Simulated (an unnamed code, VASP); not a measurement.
# Ag in VASP and in the unnamed code

INCAR

```
SYSTEM = Ag
PREC     = Accurate       ! precision mode
ENCUT    = 520            ! plane-wave cutoff, eV
EDIFF    = 1E-6           ! SCF threshold, eV
ISMEAR   = 0              ! smearing method
SIGMA    = 0.15           ! smearing width, eV
LREAL    = .False.        ! projectors in reciprocal space
LASPH    = .True.         ! aspherical terms in the spheres
NELM     = 100            ! most SCF steps
ALGO     = Normal         ! electronic algorithm
ISIF     = 2              ! what is computed and relaxed
LWAVE    = .False.        ! write WAVECAR
LCHARG   = .False.        ! write CHGCAR
GGA      = PE             ! functional
NBANDS   = 12             ! bands
```

File KPOINTS:

```
Automatic mesh
0
Gamma
  20 20 20
  0 0 0
```

The input POSCAR:

```
Ag
1.0
    0.0000000000      2.0124535000      2.0124535000
    2.0124535000      0.0000000000      2.0124535000
    2.0124535000      2.0124535000      0.0000000000
Ag
1
Direct
    0.0000000000      0.0000000000      0.0000000000
```

Input for the unnamed code:

```yaml
crystal:
  lattice:
    - [0.0, 2.0124535, 2.0124535]
    - [2.0124535, 0.0, 2.0124535]
    - [2.0124535, 2.0124535, 0.0]
  atoms:
    - { symbol: Ag, position: [0.0, 0.0, 0.0] }
basis:
  ecutwfc: 420
kpoints:
  mp_grid: { grid: [20, 20, 20] }
hamiltonian:
  xc: pbe
scf:
  occupations: { method: gaussian, width: 0.15 }
output:
  forces: true
  stress: true
  eigenvalues: true
  write_density: true
  write_potential: true
  elf: true
  volumetric_format: npy
```

Change from the starting cell: strain -0.015 along x and y, -0.015 along z, atoms carried along.

Alike in both runs: task single point; functional PBE; k mesh 20 × 20 × 20; occupations gaussian, width 0.15 eV; no spin polarisation.

|  | VASP | unnamed code |
| --- | --- | --- |
| version | VASP 6.6.1 | unnamed code |
| potentials or method | VASP PAW PBE potentials, release 64 (Ag) | scalar-relativistic, plane waves, PAW |
| plane-wave cutoff (eV) | 520 | 420 |
| valence electrons in the cell | 11 | 19 |

```csv
,VASP,unnamed code,unnamed code less VASP
gap on the k mesh at the Fermi level (eV),none,none,-
pressure (GPa),10.5,10.7,+0.24
```

A gap of «none» marks a metal or a gap that the smearing closes. With one functional, cell and mesh, what is left measures potentials, basis and numerics. VASP's potentials hold 11 valence electrons a cell and the unnamed code's 19, so a difference there can come from the potentials and not from the codes.

Time and hardware:

|  | VASP | unnamed code |
| --- | --- | --- |
| wall time | not given | 3.8 s |
| run on | 1 core | 1 thread |
| processor | Intel Xeon Platinum 8488C (Sapphire Rapids) | Intel Xeon Platinum 8259CL (Skylake/Cascade Lake) |
| launch command | `mpirun -np 1 vasp_std > vasp.out` | `dft run input.yaml --threads 1 --pin off --max-ram 2560MiB --backend cpu --events-out ev --progress --plain --runs-dir out` |

Each time is that of a single run on a shared host, so it is rough. A time includes anything else that the run computed. The unnamed code was a development build. These times show the scale of the cost.
